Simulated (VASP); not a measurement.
# Ti12H (a cell with a defect) in VASP: a series of runs

The runs below take Ti12H (a cell with a defect) through single point, with PBE+D3(BJ).

Program: VASP 6.6.1. These are calculated values, not measurements. Logs are shortened: lines on timing, memory, paths and dates and some standing lists are left out, and cuts for length are marked.

**1. The cell of the first run**

The cell holds a defect, 13 atoms: a = 5.900 Å, b = 8.850 Å, c = 4.685 Å, α = 90.00°, β = 90.00°, γ = 120.00°.

**2. Single point, PBE+D3(BJ)**

Input file INCAR:

```
  PREC = Accurate
  ENCUT = 520
  EDIFF = 1E-6
  ISMEAR = -1
  SIGMA = 0.1
  LREAL = F
  LASPH = T
  NELM = 60
  ALGO = Normal
  ISIF = 2
  LWAVE = F
  LCHARG = F
  GGA = PE
  IVDW = 12
  NBANDS = 84
```

Input file KPOINTS:

```
Automatic mesh
0
Gamma
  2 2 2
```

Input file POSCAR:

```
Ti12H
1.0
    5.9000000000      0.0000000000      0.0000000000
   -4.4250000000      7.6643250000      0.0000000000
    0.0000000000      0.0000000000      4.6846000000
Ti H
12 1
Direct
    0.0015170622     -0.0008872143      0.0001622534
    0.1658722279      0.2245856349      0.4954230241
    0.0143549422      0.3377469564      0.0012299268
    0.1680370499      0.5571741584      0.4925751497
   -0.0028834351      0.6631104562     -0.0023490116
    0.1614902148      0.8866589984      0.4986164517
    0.4900375491     -0.0131964253      0.0073686666
    0.6648207460      0.2230209463      0.4936445362
    0.4944272713      0.3371282802      0.0036050390
    0.6620577982      0.5556933754      0.4951204400
    0.5051503196      0.6682032423     -0.0043816616
    0.6649069752      0.8886498042      0.4979540359
    0.6652830787      0.2188637869      0.8955625500
```

Potentials or basis: VASP PAW PBE potentials, release 64 (Ti_sv, H).

Launch:

```console
$ cat potpaw_PBE.64/Ti_sv/POTCAR potpaw_PBE.64/H/POTCAR > POTCAR
$ mpirun -np 1 vasp_std > vasp.out
```

OUTCAR:

```text
PREC = Accurate
   ENCUT = 520
   EDIFF = 1E-6
   ISMEAR = -1
   LREAL = F
   LASPH = T
   NELM = 60
   ISIF = 2
   GGA = PE
   IVDW = 12
 IVDW          = 12

 ion  position               nearest neighbor table
   1  0.002  0.999  0.000-   6 2.88   6 2.89   2 2.89  12 2.90  12 2.91
   2  0.166  0.225  0.495-   3 2.84   9 2.85   3 2.88   1 2.89   9 2.91
   3  0.014  0.338  0.001-  13 1.85   9 2.84   2 2.84   4 2.85   2 2.88  11 2.91   4 2.92   8 2.92

   4  0.168  0.557  0.493-   3 2.85   5 2.87  11 2.90   5 2.91   3 2.92  11 2.92
   5  0.997  0.663  0.998-   4 2.87   7 2.89  10 2.89   6 2.90   4 2.91   6 2.91  10 2.91
   6  0.161  0.887  0.499-   7 2.85   1 2.88   1 2.89   5 2.90   5 2.91   7 2.92
   7  0.490  0.987  0.007-  13 1.85  12 2.83   6 2.85  11 2.87   5 2.89  12 2.90   8 2.91   6 2.92

   8  0.665  0.223  0.494-  13 1.88   9 2.88   7 2.91   3 2.92
   9  0.494  0.337  0.004-  13 1.85   3 2.84  10 2.85   2 2.85   8 2.88  11 2.90  10 2.91   2 2.91

  10  0.662  0.556  0.495-   9 2.85  11 2.87  11 2.88   5 2.89   5 2.91   9 2.91
  11  0.505  0.668  0.996-   7 2.87  10 2.87  10 2.88  12 2.88   4 2.90  12 2.90   9 2.90   3 2.91
                             4 2.92
  12  0.665  0.889  0.498-   7 2.83  11 2.88  11 2.90   1 2.90   7 2.90   1 2.91
  13  0.665  0.219  0.896-   9 1.85   3 1.85   7 1.85   8 1.88

  LATTYP: Found a simple monoclinic cell.
 ALAT       =     5.9000000000
 B/A-ratio  =     0.7940000000
 C/A-ratio  =     1.3228756849
 COS(beta)  =    -0.1889822323

  Lattice vectors:

 A1 = (   5.9000000000,   0.0000000000,   0.0000000000)
 A2 = (   0.0000000000,   0.0000000000,   4.6846000000)
 A3 = (  -1.4750000000,  -7.6643250000,   0.0000000000)

Analysis of symmetry for initial positions (statically):
=====================================================================
 Subroutine PRICEL returns:
 Original cell was already a primitive cell.

 Routine SETGRP: Setting up the symmetry group for a
 simple monoclinic supercell.

 Subroutine GETGRP returns: Found  1 space group operations
 (whereof  1 operations were pure point group operations)
 out of a pool of  4 trial point group operations.

The static configuration has the point symmetry C_1 .

Analysis of symmetry for dynamics (positions and initial velocities):
=====================================================================
 Subroutine PRICEL returns:
 Original cell was already a primitive cell.

 Routine SETGRP: Setting up the symmetry group for a
 simple monoclinic supercell.

 Subroutine GETGRP returns: Found  1 space group operations
 (whereof  1 operations were pure point group operations)
 out of a pool of  4 trial point group operations.

The dynamic configuration has the point symmetry C_1 .

 Subroutine INISYM returns: Found  1 space group operations
 (whereof  1 operations are pure point group operations),
 and found     1 'primitive' translations

----------------------------------------------------------------------------------------

                                     Primitive cell

  volume of cell :     211.8354

  direct lattice vectors                    reciprocal lattice vectors
     5.900000000  0.000000000  0.000000000     0.169491525  0.097855976  0.000000000
    -4.425000000  7.664325000  0.000000000     0.000000000  0.130474634  0.000000000
     0.000000000  0.000000000  4.684600000     0.000000000  0.000000000  0.213465397

  length of vectors
     5.900000000  8.850000153  4.684600000     0.195711955  0.130474634  0.213465397

  position of ions in fractional coordinates (direct lattice)
     0.001517062  0.999112786  0.000162253
     0.165872228  0.224585635  0.495423024
     0.014354942  0.337746956  0.001229927
     0.168037050  0.557174158  0.492575150
     0.997116565  0.663110456  0.997650988
     0.161490215  0.886658998  0.498616452
     0.490037549  0.986803575  0.007368667
     0.664820746  0.223020946  0.493644536
     0.494427271  0.337128280  0.003605039
     0.662057798  0.555693375  0.495120440
     0.505150320  0.668203242  0.995618338
     0.664906975  0.888649804  0.497954036
     0.665283079  0.218863787  0.895562550

  ion indices of the primitive-cell ions
   primitive index   ion index
                 1           1
                 2           2
                 3           3
                 4           4
                 5           5
                 6           6
                 7           7
                 8           8
                 9           9
                10          10
                11          11
                12          12
                13          13

----------------------------------------------------------------------------------------

 KPOINTS: Automatic mesh

Automatic generation of k-mesh.
 Grid dimensions read from file:
 generate k-points for:    2    2    2

 Generating k-lattice:

  Cartesian coordinates                     Fractional coordinates (reciprocal lattice)
     0.084745763  0.048927988  0.000000000     0.500000000  0.000000000  0.000000000
     0.000000000  0.065237317  0.000000000     0.000000000  0.500000000  0.000000000
     0.000000000  0.000000000  0.106732699     0.000000000  0.000000000  0.500000000

  Length of vectors
     0.097855977  0.065237317  0.106732699

  Shift w.r.t. Gamma in fractional coordinates (k-lattice)
     0.000000000  0.000000000  0.000000000

 Subroutine IBZKPT returns following result:
 ===========================================

 Found      8 irreducible k-points:

 Following reciprocal coordinates:
            Coordinates               Weight
  0.000000  0.000000  0.000000      1.000000
  0.500000  0.000000  0.000000      1.000000
  0.000000  0.500000  0.000000      1.000000
  0.500000  0.500000  0.000000      1.000000
  0.000000  0.000000  0.500000      1.000000
  0.500000  0.000000  0.500000      1.000000
  0.000000  0.500000  0.500000      1.000000
  0.500000  0.500000  0.500000      1.000000
   k-points           NKPTS =      8   k-points in BZ     NKDIM =      8   number of bands    NBANDS=     84
   number of dos      NEDOS =    301   number of ions     NIONS =     13
   total plane-waves  NPLWV = 120960
   dimension x,y,z NGX =    48 NGY =   70 NGZ =   36
   dimension x,y,z NGXF=    96 NGYF=  140 NGZF=   72
   ions per type =              12   1
   NGX,Y,Z   is equivalent  to a cutoff of  13.53, 13.15, 12.78 a.u.
   NGXF,Y,Z  is equivalent  to a cutoff of  27.05, 26.30, 25.55 a.u.
 SYSTEM =  unknown system
   PREC   = accura    normal or accurate (medium, high low for compatibility)
   ISTART =      0    job   : 0-new  1-cont  2-samecut
   ICHARG =      2    charge: 1-file 2-atom 10-const
   ISPIN  =      1    spin polarized calculation?
   LNONCOLLINEAR =      F non collinear calculations
   LSORBIT =      F    spin-orbit coupling
   LASPH  =      T    aspherical Exc in radial PAW
   ENCUT  =  520.0 eV  38.22 Ry    6.18 a.u.  10.97 16.46  8.71*2*pi/ulx,y,z
   NELM   =     60;   NELMIN=  2; NELMDL= -5     # of ELM steps
   EDIFF  = 0.1E-05   stopping-criterion for ELM
   LREAL  =      F    real-space projection
   EDIFFG = 0.1E-04   stopping-criterion for IOM
   NSW    =      0    number of steps for IOM
   IBRION =     -1    ionic relax: 0-MD 1-quasi-New 2-CG
   NFREE  =      0    steps in history (QN), initial steepest desc. (CG)
   ISIF   =      2    stress and relaxation
   ISYM   =      2    0-nonsym 1-usesym 2-fastsym
   POTIM  = 0.5000    time-step for ionic-motion
   TEBEG  =    0.0;   TEEND  =   0.0 temperature during run
   PSTRESS=    0.0 pullay stress
   NELECT =     145.0000    total number of electrons
   NUPDOWN=      -1.0000    fix difference up-down
   EMIN   =  10.00;   EMAX   =-10.00  energy-range for DOS
   EFERMI =   0.00;   METHOD = LEGACY
   ISMEAR =    -1;   SIGMA  =   0.10  broadening in eV -4-tet -1-fermi 0-gaus
   EFERMI_NEDOS =   21; number of points for ismear=-14 and -15
   IALGO  =     38    algorithm
   IMIX   =      4    mixing-type and parameters
     AMIX     =   0.40;   BMIX     =  1.00
     AMIX_MAG =   1.60;   BMIX_MAG =  1.00
  volume/ion in A,a.u.               =      16.30       109.96
  Fermi-wavevector in a.u.,A,eV,Ry     =   1.442773  2.726446 28.321806  2.081594
  Thomas-Fermi vector in A             =   2.561256
   LORBIT       =      0    0 simple, 1 ext, 2 COOP (PROOUT), +10 PAW based schemes
   GGA     = PE    functional components
   LHFCALC =     F    Hartree Fock is set to
   AEXX    =    0.0000 exact exchange contribution
   IVDW    =    12    specifies the selected vdW correction
   LEPSILON=     F    determine dielectric tensor
   LRPA    =     F    only Hartree local field effects (RPA)
 non-spin polarized calculation
  energy-cutoff  :      520.00
  volume of cell :      211.84
 maximum number of plane-waves:      5724
 NGX is ok and might be reduce to    48

 number of electron     145.0000003 magnetization

 Free energy of the ion-electron system (eV)
  ---------------------------------------------------
  ext. energy  EPLUGINS =         0.00000000
  ---------------------------------------------------
  free energy    TOTEN  =       -97.75415144 eV

  energy without entropy =      -97.25725218  energy(sigma->0) =      -97.50570181

 E-fermi :   8.1634     XC(G=0): -11.4670

 val. band max:        8.1396635476   @ k =   0.5000   0.5000   0.5000
 cond. band min:       8.2309432751   @ k =   0.0000   0.0000   0.5000
 fundamental gap:      0.0912797275
 Fermi energy:         8.1634362176

 k-point     1 :       0.0000    0.0000    0.0000
  band No.  band energies     occupation
      1     -48.6328      2.00000
      2     -48.5718      2.00000
      3     -48.5503      2.00000
      4     -48.5303      2.00000
      5     -48.5148      2.00000
      6     -48.5102      2.00000
[... 76 lines left out ...]
     83       9.0454      0.00030
     84       9.0559      0.00027

 k-point     2 :       0.5000    0.0000    0.0000
  band No.  band energies     occupation
      1     -48.6043      2.00000
      2     -48.5784      2.00000
      3     -48.5556      2.00000
      4     -48.5514      2.00000
      5     -48.5247      2.00000
      6     -48.4944      2.00000
[... 76 lines left out ...]
     83       9.1563      0.00010
     84       9.2021      0.00006

 k-point     3 :       0.0000    0.5000    0.0000
  band No.  band energies     occupation
      1     -48.6221      2.00000
      2     -48.5907      2.00000
      3     -48.5553      2.00000
      4     -48.5186      2.00000
      5     -48.5145      2.00000
      6     -48.5070      2.00000
[... 76 lines left out ...]
     83       9.3287      0.00002
     84       9.3523      0.00001

 k-point     4 :       0.5000    0.5000    0.0000
  band No.  band energies     occupation
      1     -48.6075      2.00000
      2     -48.5828      2.00000
      3     -48.5511      2.00000
      4     -48.5393      2.00000
      5     -48.5260      2.00000
      6     -48.5001      2.00000
[... 76 lines left out ...]
     83       9.1051      0.00016
     84       9.1292      0.00013

 k-point     5 :       0.0000    0.0000    0.5000
  band No.  band energies     occupation
      1     -48.5931      2.00000
      2     -48.5690      2.00000
      3     -48.5325      2.00000
      4     -48.5263      2.00000
      5     -48.5188      2.00000
      6     -48.5022      2.00000
[... 76 lines left out ...]
     83       8.9487      0.00078
     84       8.9736      0.00061

 k-point     6 :       0.5000    0.0000    0.5000
  band No.  band energies     occupation
      1     -48.5865      2.00000
      2     -48.5477      2.00000
      3     -48.5370      2.00000
      4     -48.5251      2.00000
      5     -48.5189      2.00000
      6     -48.5135      2.00000
[... 76 lines left out ...]
     83       8.6650      0.01318
     84       8.7461      0.00588

 k-point     7 :       0.0000    0.5000    0.5000
  band No.  band energies     occupation
      1     -48.5910      2.00000
      2     -48.5619      2.00000
      3     -48.5440      2.00000
      4     -48.5268      2.00000
      5     -48.5180      2.00000
      6     -48.5022      2.00000
[... 76 lines left out ...]
     83       9.2999      0.00002
     84       9.3528      0.00001

 k-point     8 :       0.5000    0.5000    0.5000
  band No.  band energies     occupation
      1     -48.5871      2.00000
      2     -48.5494      2.00000
      3     -48.5405      2.00000
      4     -48.5226      2.00000
      5     -48.5154      2.00000
      6     -48.5136      2.00000
[... 76 lines left out ...]
     83       8.6055      0.02376
     84       8.6783      0.01154

------------------------ aborting loop because EDIFF is reached ----------------------------------------

 Edisp (eV)   -7.28790

 E8    (eV) :    -3.4286

  FORCE on cell =-STRESS in cart. coord.  units (eV):
  Direction    XX          YY          ZZ          XY          YZ          ZX
  --------------------------------------------------------------------------------------
  -------------------------------------------------------------------------------------
  Total      -8.63466    -7.82131    -6.37992    -0.37139    -0.07555    -0.00187
  in kB     -65.30667   -59.15499   -48.25335    -2.80895    -0.57141    -0.01411
  external pressure =      -57.57 kB  Pullay stress =        0.00 kB

 VOLUME and BASIS-vectors are now :
 -----------------------------------------------------------------------------
  energy-cutoff  :      520.00
  volume of cell :      211.84
      direct lattice vectors                 reciprocal lattice vectors
     5.900000000  0.000000000  0.000000000     0.169491525  0.097855976  0.000000000
    -4.425000000  7.664325000  0.000000000     0.000000000  0.130474634  0.000000000
     0.000000000  0.000000000  4.684600000     0.000000000  0.000000000  0.213465397

 POSITION                                       TOTAL-FORCE (eV/Angst)
 -----------------------------------------------------------------------------------
     -4.41212      7.65753      0.00076         0.000598     -0.008813     -0.008279
     -0.01515      1.72130      2.32086        -0.001946      0.007566      0.005725
     -1.40984      2.58860      0.00576         0.016936      0.003743     -0.013211
     -1.47408      4.27036      2.30752        -0.006146      0.008788     -0.003430
      2.94872      5.08229      4.67360         0.000384      0.001231     -0.001297
     -2.97067      6.79564      2.33582        -0.002974      0.004566      0.001682
     -1.47538      7.56318      0.03452         0.002838     -0.022486      0.010160
      2.93557      1.70931      2.31253        -0.000238      0.006027     -0.030415
      1.42533      2.58386      0.01689        -0.008328      0.003772     -0.004341
      1.44720      4.25901      2.31944        -0.000058      0.006215      0.009926
      0.02359      5.12133      4.66407         0.002306     -0.008333      0.003733
     -0.00932      6.81090      2.33272         0.000543      0.000448      0.002928
      2.95670      1.67744      4.19535        -0.003917     -0.002726      0.026819
 -----------------------------------------------------------------------------------
    total drift:                               -0.000289     -0.000017     -0.000035

  FREE ENERGIE OF THE ION-ELECTRON SYSTEM (eV)
  ---------------------------------------------------
  free  energy   TOTEN  =      -105.0420494466 eV

  energy  without entropy=     -104.5451501886  energy(sigma->0) =     -104.79359982
```

Wall time 3 min (1 thread of AMD EPYC 9R45 (Zen 5), shared host); peak memory 0.36 GiB.

Results:

| Quantity | Value |
| --- | --- |
| Free energy | -105.0420 eV |
| Pressure | -5.8 GPa |
| Largest force | 0.031 eV/Å |
| Band gap on the k mesh | zero (an odd number of electrons rules out a gap without spin polarisation) |
| Dispersion energy per atom | -0.561 eV |

Forces in eV/Å, atoms in the order of the input:
```
Ti   0.001 -0.009 -0.008
Ti  -0.002  0.008  0.006
Ti   0.017  0.004 -0.013
Ti  -0.006  0.009 -0.003
Ti   0.000  0.001 -0.001
Ti  -0.003  0.005  0.002
Ti   0.003 -0.022  0.010
Ti   0.000  0.006 -0.030
Ti  -0.008  0.004 -0.004
Ti   0.000  0.006  0.010
Ti   0.002 -0.008  0.004
Ti   0.001  0.000  0.003
H   -0.004 -0.003  0.027
```

Stress tensor (GPa, compression positive):
```
-6.53 -0.28  0.00
-0.28 -5.92 -0.06
 0.00 -0.06 -4.83
```

Caveat: the k points lie up to 0.67 Å⁻¹ apart, too coarse for converged energies and pressures of a metal.

(Part 1 of 2 ends here.)

The gap in the log of VASP goes by the Fermi energy; the results here count the filled bands.